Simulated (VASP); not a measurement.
Pr2B:

```
CELL_PARAMETERS angstrom
4.92903 0.00000 0.00000
-2.46451 4.26866 0.00000
0.00000 0.00000 6.03814
ATOMIC_POSITIONS crystal
Pr 0.33333 0.66667 0.75000
Pr 0.66667 0.33333 0.25000
Pr 0.00000 0.00000 0.00000
Pr 0.00000 0.00000 0.50000
B 0.33333 0.66667 0.25000
B 0.66667 0.33333 0.75000
```

The cell was generated, and may not be a known phase.

```yaml
Program: VASP 6.6.1
Task: relaxation of cell and atoms
Functional: PBE
Potentials_or_basis: VASP PAW PBE potentials, release 64 (Pr_3, B), 4f in core
Cutoff: 500 eV
k_mesh: 4 × 4 × 3
Occupations: gaussian, width 0.2 eV
Spin: no spin polarisation
```

At the start: pressure 6.1 GPa; volume 21.17 Å³/atom.

Question: Where does the relaxation end?

Answer: Over 6 steps the energy falls by 80.5 meV/atom and the volume is 23.40 Å³/atom (+10.5 %); space group P6_3/mmc (No. 194, to 0.1 Å) before and after.

Step by step:
```tsv
step	energy change (eV)	largest force (eV/Å)	pressure (GPa)	volume (Å³)
1	0.0000	0.0000	6.14	127.04
2	-0.3348	0.0000	-1.55	142.46
3	-0.3362	0.0000	-1.19	141.50
4	-0.4239	0.0000	-0.61	140.26
5	-0.4785	0.0000	0.76	137.84
6	-0.4829	0.0000	-0.23	140.42
```

Final structure:
```
CELL_PARAMETERS angstrom
4.83493 0.00000 0.00000
-2.41746 4.18717 0.00000
0.00000 0.00000 6.93601
ATOMIC_POSITIONS crystal
Pr 0.33333 0.66667 0.75000
Pr 0.66667 0.33333 0.25000
Pr 0.00000 0.00000 0.00000
Pr 0.00000 0.00000 0.50000
B 0.33333 0.66667 0.25000
B 0.66667 0.33333 0.75000
```

Caveat: the k points lie up to 0.38 Å⁻¹ apart in the final cell, too coarse for converged energies and pressures of a metal.

The PBE cell relaxation behind this (6 atoms in its input) took 3.1 min of wall time on one MPI rank of Intel Xeon Platinum 8488C (Sapphire Rapids). Command: `mpirun -np 1 vasp_std > vasp.out`. The host was shared with other jobs.
